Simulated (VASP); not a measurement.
Wanted: the native input for a VASP 6.6.1 run.

- Task: single point
- Functional: PBE
- Dispersion: D3(BJ)
- Potentials or basis: VASP PAW PBE potentials, release 64 (Mo_sv, Se, S)
- Cutoff: 400 eV
- k mesh: 12 × 12 × 1
- Occupations: gaussian, width 0.02 eV
- Spin: no spin polarisation
- Dipole correction: yes
- Further INCAR settings: ALGO = Normal; EDIFF = 1e-06; NBANDS = 20; NELMDL = -8

The structure of MoSeS lies in POSCAR:

```
MoSeS
1.0
    3.2171494449     -0.0000000003      0.0000000000
   -1.6085747222      2.7861331472      0.0000000000
    0.0000000000      0.0000000000     30.2637467512
Mo Se S
1 1 1
Direct
    0.0000000000      0.0000000000      0.4401202671
    0.3333333333      0.6666666667      0.3836432162
    0.3333333333      0.6666666667      0.4907954948
```

The input as run:

INCAR

```
SYSTEM = MoSeS
ALGO = Normal
DIPOL = 0.5 0.5 0.438
EDIFF = 1E-6
ENCUT = 400
GGA = PE
GGA_COMPAT = .False.
IDIPOL = 3
ISIF = 2
ISMEAR = 0
IVDW = 12
LASPH = .True.
LCHARG = .False.
LDIPOL = .True.
LREAL = .False.
LWAVE = .False.
NBANDS = 20
NELM = 120
NELMDL = -8
PREC = Accurate
SIGMA = 0.02
```

KPOINTS

```
k-points
0
Gamma
  12 12 1
  0 0 0
```

Potentials or basis: VASP PAW PBE potentials, release 64 (Mo_sv, Se, S).

The run is started by

```bash
$ cat potpaw_PBE.64/Mo_sv/POTCAR potpaw_PBE.64/Se/POTCAR potpaw_PBE.64/S/POTCAR > POTCAR
$ mpirun -np 1 vasp_std > vasp.out
```

Results of the run:

* Largest force: 0.046 eV/Å
* Band gap on the k mesh: 1.67 eV
* Dispersion energy per atom: -0.333 eV

Run time: 3.8 min on 1 thread of Intel(R) Xeon(R) Processor (Emerald Rapids) (shared host), peak memory 0.35 GiB.
